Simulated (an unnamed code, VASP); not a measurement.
Ga4As3N: VASP beside the unnamed code

```
Ga As N
1.0
     3.80726    0.00000    0.00000
     0.00000    3.80726    0.00000
     0.00000    0.00000   10.76855
Ga As N
4 3 1
Direct
  0.00000 0.00000 0.25000
  0.50000 0.50000 0.50000
  0.00000 0.00000 0.75000
  0.50000 0.50000 0.00000
  0.50000 0.50000 0.25000
  0.00000 0.00000 0.50000
  0.50000 0.50000 0.75000
  0.00000 0.00000 0.00000
```

Alike in both runs: task relaxation of cell and atoms; functional PBE; k mesh 4 × 4 × 2; occupations gaussian, width 0.1 eV; no spin polarisation.

|  | VASP | unnamed code |
| --- | --- | --- |
| version | VASP 6.6.1 | unnamed code |
| potentials or method | VASP PAW PBE potentials, release 64 (Ga_d, As, N) | scalar-relativistic, plane waves, PAW |
| plane-wave cutoff (eV) | 600 | 420 |
| valence electrons in the cell | 72 | 102 |

The unnamed code gave:

* gap on the k mesh at the Fermi level, each at its own relaxed structure (eV): none
* relaxed volume (Å³/atom): 18.62
* relaxed length of the cell vector where the two differ most in proportion (Å): 11.077

Question: Estimate VASP's values.

Answer: gap on the k mesh at the Fermi level, each at its own relaxed structure (eV): none; relaxed volume (Å³/atom): 18.54; relaxed length of the cell vector where the two differ most in proportion (Å): 11.054.

A gap of «none» marks a metal or a gap that the smearing closes. VASP's potentials hold 72 valence electrons a cell and the unnamed code's 102, so a difference there can come from the potentials and not from the codes.

The k mesh is coarse, so the values compare programs but aren't converged.

Run times:

- unnamed code: 53 s of wall time on 1 thread of an Intel Xeon Platinum 8488C (Sapphire Rapids), started by `dft run input.yaml --threads 1 --pin off --max-ram 2560MiB --backend cpu --events-out ev --progress --plain --runs-dir out`.

Each time is that of a single run on a host shared with other jobs, which can slow it. The unnamed code's time covers its whole relaxation, of 9 steps. The unnamed code was a development build.
